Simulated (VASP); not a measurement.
Write the native input for VASP 6.6.1 that does the following.

```yaml
Task: G0W0 quasiparticle levels
Functional: r2SCAN
Potentials_or_basis: VASP PAW PBE potentials, release 64 (H_GW, Cl_GW)
Cutoff: 500 eV
k_mesh: 6 × 6 × 6
Occupations: gaussian, width 0.01 eV
Spin: no spin polarisation
Dipole_correction: no
GW_scheme: G0W0
GW_iterations: 1
Cutoff_of_the_response_function: 150
Frequency_points: 48
Empty_bands: 47
Further_INCAR_settings: ALGO = EVGW0; EDIFF = 1e-08; NBANDS = 51
```

Crystal: HCl.

```xyz
2
Lattice="0.0000 3.4082 3.4083 1.5304 0.0000 3.4083 1.5304 3.4082 0.0000" Properties=species:S:1:pos:R:3 pbc="T T T"
H     0.0000    0.0000    0.0000
Cl    1.5304    3.4082    3.4083
```

The input as run:

POSCAR

```
HCl
1.0
    0.0000000000      3.4081898358      3.4083410983
    1.5304107753      0.0000000000      3.4083410983
    1.5304107753      3.4081898358      0.0000000000
H Cl
1 1
Direct
    0.0000000000      0.0000000000      0.0000000000
    0.5000000000      0.5000000000      0.5000000000
```

INCAR.step1

```
PREC = Accurate ; ENCUT = 500
EDIFF = 1E-8 ; ISMEAR = 0
SIGMA = 0.01 ; LREAL = False
LASPH = True ; NELM = 60
ALGO = Normal ; LWAVE = True
LCHARG = False ; METAGGA = R2SCAN
LMIXTAU = True
```

INCAR.step2

```
PREC = Accurate ; ENCUT = 500
EDIFF = 1E-8 ; ISMEAR = 0
SIGMA = 0.01 ; LREAL = False
LASPH = True ; NELM = 1
ALGO = Exact ; LWAVE = True
LCHARG = False ; METAGGA = R2SCAN
LMIXTAU = True ; NBANDS = 51
LOPTICS = True ; ISTART = 1
```

INCAR.step3

```
PREC = Accurate ; ENCUT = 500
EDIFF = 1E-8 ; ISMEAR = 0
SIGMA = 0.01 ; LREAL = False
LASPH = True ; ALGO = EVGW0
LWAVE = False ; LCHARG = False
METAGGA = R2SCAN ; LMIXTAU = True
NELMGW = 1 ; NBANDS = 51
ENCUTGW = 150.0 ; NOMEGA = 48
PRECFOCK = Fast ; ISTART = 1
NBANDSGW = 12
```

KPOINTS

```
Automatic mesh
0
Gamma
  6 6 6
```

Potentials or basis: VASP PAW PBE potentials, release 64 (H_GW, Cl_GW).

The run is started by

```sh
$ cat potpaw_PBE.64/H_GW/POTCAR potpaw_PBE.64/Cl_GW/POTCAR > POTCAR
$ cp INCAR.step1 INCAR
$ mpirun -np 1 vasp_std > vasp.out
$ cp INCAR.step2 INCAR
$ mpirun -np 1 vasp_std > vasp.out
$ cp INCAR.step3 INCAR
$ mpirun -np 1 vasp_std > vasp.out
```

Results of the run:

```
Quasiparticle gap                                   : 5.34 eV
Least direct quasiparticle gap                      : 5.60 eV
Band gap of the starting levels on the mesh         : 2.96 eV
Least direct gap of the starting levels on the mesh : 3.31 eV
```

Caveat: the k points lie up to 0.41 Å⁻¹ apart; bands, screening cutoff and mesh are small and nothing is extrapolated, so the quasiparticle values aren't converged.

It took 15 min on 1 thread of Intel(R) Xeon(R) Platinum 8488C (Sapphire Rapids) (shared host), peak memory 0.87 GiB.
